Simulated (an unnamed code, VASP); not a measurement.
## Two plane-wave programs on SiC

```
Si C
1.0
     1.42060   -4.65699    0.00000
     1.42060    4.65699    0.00000
     0.00000    0.00000    2.95525
Si C
2 2
Direct
  0.09403 0.90597 0.50000
  0.90597 0.09403 0.50000
  0.19500 0.80500 0.00000
  0.80500 0.19500 0.00000
```

Alike in both runs: task relaxation of cell and atoms; functional PBE; k mesh 6 × 6 × 6; occupations gaussian, width 0.1 eV; no spin polarisation.

|  | VASP | unnamed code |
| --- | --- | --- |
| version | VASP 6.6.1 | unnamed code |
| potentials or method | VASP PAW PBE potentials, release 64 (Si, C), cutoff 600 eV | scalar-relativistic, plane waves, PAW |
| valence electrons in the cell | 16 | 16 |

|  | VASP | unnamed code | unnamed code less VASP |
| --- | --- | --- | --- |
| gap on the k mesh at the Fermi level, each at its own relaxed structure (eV) | none | none | - |
| relaxed volume (Å³/atom) | 11.32 | 11.34 | +0.017 |
| relaxed length of the cell vector where the two differ most in proportion (Å) | 5.974 | 5.984 | +0.0104 |

A gap of «none» marks a metal or a gap that the smearing closes.

The k mesh is coarse, so the values compare programs but aren't converged. Noted on VASP's run: the volume moved by over 15 %.

How long it took:

- unnamed code: 32 s of wall time on 1 thread of an Arm Neoverse V1, started by `dft run input.yaml --threads 1 --pin off --max-ram 2560MiB --backend cpu --events-out ev --progress --plain --runs-dir out`.

Each run was timed once on a shared host, so it is rough. The unnamed code's time covers its whole relaxation, of 15 steps. The unnamed code was a development build.
